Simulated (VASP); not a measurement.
The system is C4N.

```
C N
1.0
    -2.59984    2.59984    2.59984
     2.59984   -2.59984    2.59984
     2.59984    2.59984   -2.59984
C N
4 1
Direct
  0.00000 0.63058 0.00000
  0.36942 0.36942 0.36942
  0.00000 0.00000 0.63058
  0.63058 0.00000 0.00000
  0.00000 0.00000 0.00000
```

The cell was generated, and may not be a known phase.

Base run:

| Quantity | Value |
| --- | --- |
| Program | VASP 6.6.1 |
| Functional | PBE |
| Dispersion | D3(BJ) |
| Potentials or basis | VASP PAW PBE potentials, release 64 (C, N) |
| Cutoff | 600 eV |
| k mesh | 6 × 6 × 6 |
| Occupations | gaussian, width 0.1 eV |
| Spin | collinear spin, ferromagnetic start |
| Starting moments | [1.0, 1.0, 1.0, 1.0, 1.0] μB |

Its results: pressure -26.1 GPa; largest force 2.079 eV/Å.

**Question.** The run is repeated on the same cell with these changes: spin from collinear spin, ferromagnetic start to no spin polarisation; further incar settings from ALGO = Normal; EDIFF = 1e-06; NBANDS = 22 to ALGO = Normal; EDIFF = 1e-06; NBANDS = 18. What comes out?

**Answer.** Pressure -26.8 GPa; largest force 2.149 eV/Å.

Caveats: the cell stands under tension; forces of over 1 eV/Å act on the atoms, so gaps and moduli don't describe the material at rest (at least some runs); an odd number of electrons without spin polarisation forces a metal (at least some runs); a magnetic or distorted state may lie lower (at least some runs).

Of two timed runs behind this (PBE+D3(BJ) single point; inputs of 5 atoms), the shorter needed 22 s of wall time and the longer 62 s, on one MPI rank of Intel Xeon (Emerald Rapids) or Intel Xeon 8481C. Launch command: `mpirun -np 1 vasp_std > vasp.out`. The hosts were shared with other jobs.
